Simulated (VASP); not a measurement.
# Sr2SnGe2 (Cmmm) in VASP: single point with r2SCAN

Aim: the single point of Sr2SnGe2 with r2SCAN.

All numbers are computed with VASP 6.6.1; they aren't measurements. Logs are shortened: lines on timing, memory, paths and dates and some standing lists are left out, and cuts for length are marked.

### Step 1. The cell of the first run

The structure is orthorhombic, space group Cmmm (No. 65). Conventional cell: a = 4.061 Å, b = 15.513 Å, c = 4.690 Å, α = 90.00°, β = 90.00°, γ = 90.00°. Sr (site symmetry m2m) has 6 Ge at 3.29 to 3.49 Å and 4 Sn at 3.71 Å and 5 Sr at 4.06 to 4.20 Å within 4.3 Å. Within 3.3 Å of Ge (site symmetry m2m) lie 2 Ge at 2.53 Å and 1 Sn at 3.13 Å and 4 Sr at 3.29 Å. Within 4.1 Å of Sn (site symmetry mmm) lie 2 Ge at 3.13 Å and 8 Sr at 3.71 Å and 2 Sn at 4.06 Å.

### Step 2. Single point, r2SCAN (Pb replaced by Sn, lengths x 0.995, strained)

The input, POSCAR:

```
Sr2SnGe2
1.0
    2.0306013375     -7.7564741707      0.0000000000
    2.0306013375      7.7564741707      0.0000000000
    0.0000000000      0.0000000000      4.6901680725
Sr Ge Sn
2 2 1
Direct
    0.3683158200      0.6316841800      0.5000000000
    0.6316841800      0.3683158200      0.5000000000
    0.2015866900      0.7984133100      0.0000000000
    0.7984133100      0.2015866900      0.0000000000
    0.0000000000      0.0000000000      0.0000000000
```

The input, INCAR.step1:

```
SYSTEM = Sr2SnGe2
ALGO = Normal ; EDIFF = 1E-4
ENCUT = 520 ; GGA = PE
ISMEAR = 0 ; LASPH = .TRUE.
LCHARG = .FALSE. ; LREAL = .FALSE.
LWAVE = .TRUE. ; NBANDS = 39
NELM = 100 ; PREC = Accurate
SIGMA = 0.1
```

The input, INCAR.step2:

```
SYSTEM = Sr2SnGe2
ALGO = Normal ; EDIFF = 1E-6
ENCUT = 520 ; ISIF = 2
ISMEAR = 0 ; ISTART = 1
LASPH = .TRUE. ; LCHARG = .FALSE.
LMIXTAU = .TRUE. ; LREAL = .FALSE.
LWAVE = .FALSE. ; METAGGA = R2SCAN
NBANDS = 39 ; NELM = 100
PREC = Accurate ; SIGMA = 0.1
```

The input, KPOINTS:

```
k-points
0
G
  4 4 4
  0 0 0
```

Potentials or basis: VASP PAW PBE potentials, release 64 (Sr_sv, Ge_d, Sn_d).

Launch:

```console
$ cat potpaw_PBE.64/Sr_sv/POTCAR potpaw_PBE.64/Ge_d/POTCAR potpaw_PBE.64/Sn_d/POTCAR > POTCAR
$ cp INCAR.step1 INCAR
$ mpirun -np 1 vasp_std > vasp.out
$ cp INCAR.step2 INCAR
$ mpirun -np 1 vasp_std > vasp.out
```

OUTCAR:

```text
SYSTEM = Sr2SnGe2
   EDIFF = 1E-6
   ENCUT = 520
   ISIF = 2
   ISMEAR = 0
   ISTART = 1
   LASPH = .TRUE.
   LREAL = .FALSE.
   METAGGA = R2SCAN
   NELM = 100
   PREC = Accurate

 ion  position               nearest neighbor table
   1  0.368  0.632  0.500-   4 3.29   4 3.29   4 3.29   4 3.29   3 3.49   3 3.49   5 3.71   5 3.71
                             5 3.71   5 3.71   2 4.09   2 4.20   2 4.20
   2  0.632  0.368  0.500-   3 3.29   3 3.29   3 3.29   3 3.29   4 3.49   4 3.49   5 3.71   5 3.71
                             5 3.71   5 3.71   1 4.09   1 4.20   1 4.20
   3  0.202  0.798  0.000-   4 2.53   4 2.53   5 3.13   2 3.29   2 3.29   2 3.29   2 3.29   1 3.49
                             1 3.49
   4  0.798  0.202  0.000-   3 2.53   3 2.53   5 3.13   1 3.29   1 3.29   1 3.29   1 3.29   2 3.49
                             2 3.49
   5  0.000  0.000  0.000-   3 3.13   4 3.13   1 3.71   1 3.71   2 3.71   2 3.71   2 3.71   2 3.71
                             1 3.71   1 3.71

  LATTYP: Found a base centered orthorhombic cell.
 ALAT       =     4.0612026750
 B/A-ratio  =     3.8197917176
 C/A-ratio  =     1.1548717087

  Lattice vectors:

 A1 = (   2.0306013375,  -7.7564741707,   0.0000000000)
 A2 = (   2.0306013375,   7.7564741707,   0.0000000000)
 A3 = (   0.0000000000,   0.0000000000,   4.6901680725)

Analysis of symmetry for initial positions (statically):
=====================================================================
 Subroutine PRICEL returns:
 Original cell was already a primitive cell.

 Routine SETGRP: Setting up the symmetry group for a
 base centered orthorhombic supercell.

 Subroutine GETGRP returns: Found  8 space group operations
 (whereof  8 operations were pure point group operations)
 out of a pool of  8 trial point group operations.

The static configuration has the point symmetry D_2h.

Analysis of symmetry for dynamics (positions and initial velocities):
=====================================================================
 Subroutine PRICEL returns:
 Original cell was already a primitive cell.

 Routine SETGRP: Setting up the symmetry group for a
 base centered orthorhombic supercell.

 Subroutine GETGRP returns: Found  8 space group operations
 (whereof  8 operations were pure point group operations)
 out of a pool of  8 trial point group operations.

The dynamic configuration has the point symmetry D_2h.

 Subroutine INISYM returns: Found  8 space group operations
 (whereof  8 operations are pure point group operations),
 and found     1 'primitive' translations

----------------------------------------------------------------------------------------

                                     Primitive cell

  volume of cell :     147.7432

  direct lattice vectors                    reciprocal lattice vectors
     2.030601337 -7.756474171  0.000000000     0.246232478 -0.064462279  0.000000000
     2.030601337  7.756474171  0.000000000     0.246232478  0.064462279  0.000000000
     0.000000000  0.000000000  4.690168072     0.000000000  0.000000000  0.213211975

  length of vectors
     8.017869627  8.017869627  4.690168072     0.254530585  0.254530585  0.213211975

  position of ions in fractional coordinates (direct lattice)
     0.368315820  0.631684180  0.500000000
     0.631684180  0.368315820  0.500000000
     0.201586690  0.798413310  0.000000000
     0.798413310  0.201586690  0.000000000
     0.000000000  0.000000000  0.000000000

  ion indices of the primitive-cell ions
   primitive index   ion index
                 1           1
                 2           2
                 3           3
                 4           4
                 5           5

----------------------------------------------------------------------------------------

 KPOINTS: k-points

Automatic generation of k-mesh.
 Grid dimensions read from file:
 generate k-points for:    4    4    4

 Generating k-lattice:

  Cartesian coordinates                     Fractional coordinates (reciprocal lattice)
     0.061558120 -0.016115570  0.000000000     0.250000000  0.000000000  0.000000000
     0.061558120  0.016115570  0.000000000     0.000000000  0.250000000  0.000000000
     0.000000000  0.000000000  0.053302994     0.000000000  0.000000000  0.250000000

  Length of vectors
     0.063632646  0.063632646  0.053302994

  Shift w.r.t. Gamma in fractional coordinates (k-lattice)
     0.000000000  0.000000000  0.000000000

 Subroutine IBZKPT returns following result:
 ===========================================

 Found     21 irreducible k-points:

 Following reciprocal coordinates:
            Coordinates               Weight
  0.000000  0.000000  0.000000      1.000000
  0.250000 -0.000000  0.000000      4.000000
  0.500000 -0.000000  0.000000      2.000000
  0.250000  0.250000  0.000000      2.000000
  0.500000  0.250000  0.000000      4.000000
 -0.250000  0.250000  0.000000      2.000000
[... 13 lines left out ...]
 -0.250000  0.250000  0.500000      2.000000
  0.500000  0.500000  0.500000      1.000000
   k-points           NKPTS =     21   k-points in BZ     NKDIM =     21   number of bands    NBANDS=     39
   number of dos      NEDOS =    301   number of ions     NIONS =      5
   total plane-waves  NPLWV = 129600
   dimension x,y,z NGX =    60 NGY =   60 NGZ =   36
   dimension x,y,z NGXF=   120 NGYF=  120 NGZF=   72
   ions per type =               2   2   1
   NGX,Y,Z   is equivalent  to a cutoff of  12.44, 12.44, 12.76 a.u.
   NGXF,Y,Z  is equivalent  to a cutoff of  24.88, 24.88, 25.52 a.u.
 SYSTEM =  Sr2SnGe2
   PREC   = accura    normal or accurate (medium, high low for compatibility)
   ISTART =      1    job   : 0-new  1-cont  2-samecut
   ICHARG =      0    charge: 1-file 2-atom 10-const
   ISPIN  =      1    spin polarized calculation?
   LNONCOLLINEAR =      F non collinear calculations
   LSORBIT =      F    spin-orbit coupling
   LASPH  =      T    aspherical Exc in radial PAW
   ENCUT  =  520.0 eV  38.22 Ry    6.18 a.u.  14.91 14.91  8.72*2*pi/ulx,y,z
   NELM   =    100;   NELMIN=  2; NELMDL=  0     # of ELM steps
   EDIFF  = 0.1E-05   stopping-criterion for ELM
   LREAL  =      F    real-space projection
   EDIFFG = 0.1E-04   stopping-criterion for IOM
   NSW    =      0    number of steps for IOM
   IBRION =     -1    ionic relax: 0-MD 1-quasi-New 2-CG
   NFREE  =      0    steps in history (QN), initial steepest desc. (CG)
   ISIF   =      2    stress and relaxation
   ISYM   =      2    0-nonsym 1-usesym 2-fastsym
   POTIM  = 0.5000    time-step for ionic-motion
   TEBEG  =    0.0;   TEEND  =   0.0 temperature during run
   PSTRESS=    0.0 pullay stress
   NELECT =      62.0000    total number of electrons
   NUPDOWN=      -1.0000    fix difference up-down
   EMIN   =  10.00;   EMAX   =-10.00  energy-range for DOS
   EFERMI =   0.00;   METHOD = LEGACY
   ISMEAR =     0;   SIGMA  =   0.10  broadening in eV -4-tet -1-fermi 0-gaus
   EFERMI_NEDOS =   21; number of points for ismear=-14 and -15
   IALGO  =     38    algorithm
   IMIX   =      4    mixing-type and parameters
     AMIX     =   0.40;   BMIX     =  1.00
     AMIX_MAG =   1.60;   BMIX_MAG =  1.00
  volume/ion in A,a.u.               =      29.55       199.40
  Fermi-wavevector in a.u.,A,eV,Ry     =   1.225659  2.316159 20.439209  1.502239
  Thomas-Fermi vector in A             =   2.360689
   LORBIT       =      0    0 simple, 1 ext, 2 COOP (PROOUT), +10 PAW based schemes
   METAGGA = R2SCAN    functional components
   LHFCALC =     F    Hartree Fock is set to
   AEXX    =    0.0000 exact exchange contribution
   IVDW    =     0    specifies the selected vdW correction
   LEPSILON=     F    determine dielectric tensor
   LRPA    =     F    only Hartree local field effects (RPA)
 non-spin polarized calculation
 Gauss-broadening in eV      SIGMA  =   0.10
  energy-cutoff  :      520.00
  volume of cell :      147.74
 maximum number of plane-waves:      4012
   NGX = 29   NGY = 29   NGZ = 17

 number of electron      62.0000000 magnetization

 Free energy of the ion-electron system (eV)
  ---------------------------------------------------
  ext. energy  EPLUGINS =         0.00000000
  ---------------------------------------------------
  free energy    TOTEN  =       -85.69234127 eV

  energy without entropy =      -85.68020565  energy(sigma->0) =      -85.68627346

 E-fermi :   4.2069     XC(G=0):  -9.9961

 val. band max:        4.1740176149   @ k =  -0.2500   0.2500   0.0000
 cond. band min:       4.2304691335   @ k =   0.5000   0.5000   0.5000
 fundamental gap:      0.0564515186
 Fermi energy:         4.2069476344

 k-point     1 :       0.0000    0.0000    0.0000
  band No.  band energies     occupation
      1     -32.8740      2.00000
      2     -32.8630      2.00000
      3     -20.9517      2.00000
      4     -20.8727      2.00000
      5     -20.8125      2.00000
      6     -20.7995      2.00000
[... 31 lines left out ...]
     38       8.1933      0.00000
     39       8.5621      0.00000

 k-point     2 :       0.2500   -0.0000    0.0000
  band No.  band energies     occupation
      1     -32.8677      2.00000
      2     -32.8595      2.00000
      3     -20.9443      2.00000
      4     -20.8411      2.00000
      5     -20.8398      2.00000
      6     -20.8030      2.00000
[... 31 lines left out ...]
     38       8.1225      0.00000
     39       8.6355      0.00000

 k-point     3 :       0.5000   -0.0000    0.0000
  band No.  band energies     occupation
      1     -32.8608      2.00000
      2     -32.8566      2.00000
      3     -20.9027      2.00000
      4     -20.9026      2.00000
      5     -20.8002      2.00000
      6     -20.8002      2.00000
[... 706 lines left out ...]
 k-point    20 :      -0.2500    0.2500    0.5000
  band No.  band energies     occupation
      1     -32.8707      2.00000
      2     -32.8630      2.00000
      3     -20.9516      2.00000
      4     -20.8733      2.00000
      5     -20.8116      2.00000
      6     -20.8006      2.00000
[... 31 lines left out ...]
     38       8.2860      0.00000
     39       8.7730      0.00000

 k-point    21 :       0.5000    0.5000    0.5000
  band No.  band energies     occupation
      1     -32.8679      2.00000
      2     -32.8658      2.00000
      3     -20.9515      2.00000
      4     -20.8736      2.00000
      5     -20.8116      2.00000
      6     -20.8006      2.00000
[... 31 lines left out ...]
     38       8.4544      0.00000
     39       8.6338      0.00000

------------------------ aborting loop because EDIFF is reached ----------------------------------------

  FORCE on cell =-STRESS in cart. coord.  units (eV):
  Direction    XX          YY          ZZ          XY          YZ          ZX
  --------------------------------------------------------------------------------------
  -------------------------------------------------------------------------------------
  Total        0.4523645     -3.1323981     -1.4003942      0.0000000      0.0000000      0.0000000
  in kB        4.9055953    -33.9687934    -15.1863520      0.0000000      0.0000000      0.0000000
  external PRESSURE =     -14.7498500 kB  Pullay stress =       0.0000000 kB

 VOLUME and BASIS-vectors are now :
 -----------------------------------------------------------------------------
  energy-cutoff  :      520.00
  volume of cell :      147.74
      direct lattice vectors                 reciprocal lattice vectors
     2.030601337 -7.756474171  0.000000000     0.246232478 -0.064462279  0.000000000
     2.030601337  7.756474171  0.000000000     0.246232478  0.064462279  0.000000000
     0.000000000  0.000000000  4.690168072     0.000000000  0.000000000  0.213211975

 POSITION                                       TOTAL-FORCE (eV/Angst)
 -----------------------------------------------------------------------------------
      2.03060      2.04281      2.34508         0.000000     -0.294358     -0.000000
      2.03060     -2.04281      2.34508         0.000000      0.294358      0.000000
      2.03060      4.62927      0.00000         0.000000      0.064510      0.000000
      2.03060     -4.62927      0.00000         0.000000     -0.064510      0.000000
      0.00000      0.00000      0.00000         0.000000     -0.000000      0.000000
 -----------------------------------------------------------------------------------
    total drift:                                0.000000      0.000000     -0.000000

  FREE ENERGIE OF THE ION-ELECTRON SYSTEM (eV)
  ---------------------------------------------------
  free  energy   TOTEN  =       -85.6923412742 eV

  energy  without entropy=      -85.6802056464  energy(sigma->0) =      -85.68627346
```

Wall time 7 min (1 thread of AMD EPYC 9R45 (Zen 5), shared host); peak memory 0.41 GiB.

What came out:

* Free energy: -85.6923 eV
* Pressure: -1.5 GPa
* Largest force: 0.294 eV/Å
* Band gap on the k mesh: zero (bands 31 and 32 overlap by 2.00 eV)

Forces in eV/Å, atoms in the order of the input:
```
Sr   0.000 -0.294  0.000
Sr   0.000  0.294  0.000
Ge   0.000  0.065  0.000
Ge   0.000 -0.065  0.000
Sn   0.000  0.000  0.000
```

Caveat: the k points lie up to 0.40 Å⁻¹ apart, too coarse for converged energies and pressures of a metal; the cell differs from its parent crystal (Pb replaced by Sn, lengths x 0.995, strained); the PAW data sets were made with another functional, which shifts forces and pressure a little; spin-orbit coupling is left out, which moves the levels of the heavy elements.
